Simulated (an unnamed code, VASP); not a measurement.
**Two plane-wave programs on WSe2**

Contents of INCAR:

```
PREC = Accurate
ENCUT = 400
EDIFF = 1E-6
ISMEAR = 0
SIGMA = 0.04
LREAL = F
LASPH = T
NELM = 120
ALGO = Normal
ISIF = 2
LWAVE = F
LCHARG = F
LDIPOL = T
IDIPOL = 3
DIPOL = 0.5 0.5 0.367
NBANDS = 20
GGA_COMPAT = F
NELMDL = -8
```

File KPOINTS:

```
Automatic mesh
0
Gamma
  12 12 1
```

Contents of POSCAR:

```
WSe2
1.0
    3.3029713249      0.0000000000      0.0000000000
   -1.6514856624      2.8604570753      0.0000000000
    0.0000000000      0.0000000000     24.8400000000
Se W
2 1
Direct
    0.6666666667      0.3333333333      0.3011193742
    0.6666666667      0.3333333333      0.4335210522
    0.3333333333      0.6666666667      0.3673078923
```

Input for the unnamed code:

```yaml
crystal:
  lattice:
    - [3.3029713249, 0.0, 0.0]
    - [-1.6514856624, 2.8604570753, 0.0]
    - [0.0, 0.0, 24.84]
  atoms:
    - { symbol: Se, position: [0.6666666667, 0.3333333333, 0.3011193742] }
    - { symbol: W, position: [0.3333333333, 0.6666666667, 0.3673078923] }
    - { symbol: Se, position: [0.6666666667, 0.3333333333, 0.4335210522] }
basis:
  ecutwfc: 420
kpoints:
  mp_grid: { grid: [12, 12, 1] }
hamiltonian:
  xc: lda
  pseudopotentials: { kind: paw, paw: { folder: soft_1 } }
scf:
  occupations: { method: gaussian, width: 0.04 }
  n_extra_bands: 7
  max_iter: 160
output:
  forces: true
  eigenvalues: true
  write_density: true
  write_potential: true
  elf: true
  volumetric_format: npy
efield:
  axis: 3
  dipole_correction: true
```

Alike in both runs: task single point; functional LDA; k mesh 12 × 12 × 1; occupations gaussian, width 0.04 eV; no spin polarisation.

|  | VASP | unnamed code |
| --- | --- | --- |
| version | VASP 6.6.1 | unnamed code |
| potentials or method | VASP PAW LDA potentials, release 64 (Se, W_sv), cutoff 400 eV | scalar-relativistic, plane waves, PAW |
| valence electrons in the cell | 26 | 46 |

VASP gave:

| Property | Result |
| --- | --- |
| gap on the k mesh at the Fermi level (eV) | 1.52 |
| least direct gap on the mesh (eV) | 1.52 |
| rms of the force components (eV/Å) | 0.042 |

Question: Estimate the unnamed code's values.

Answer: gap on the k mesh at the Fermi level (eV): 1.52; least direct gap on the mesh (eV): 1.52; rms of the force components (eV/Å): 0.007.

The unnamed code warns that its potentials were made for another functional, while VASP's fit it. LDA's correlation is that of Perdew and Zunger in VASP and of Perdew and Wang (1992) in the unnamed code. VASP's potentials hold 26 valence electrons a cell and the unnamed code's 46, so a difference there can come from the potentials and not from the codes. The unnamed code's warnings: xc potential rough in thin density.

Spin-orbit coupling is off throughout.

Run times:

- unnamed code: 6.1 s of wall time on 2 threads of an Intel Xeon Platinum 8375C (Ice Lake), started by `dft run input.yaml --threads 2 --pin off --max-ram 5120MiB --backend cpu --events-out ev --progress --plain --runs-dir out`.

Each time is that of a single run on a shared host, so it is rough. A run may also have computed things that aren't shown. The unnamed code was a development build.
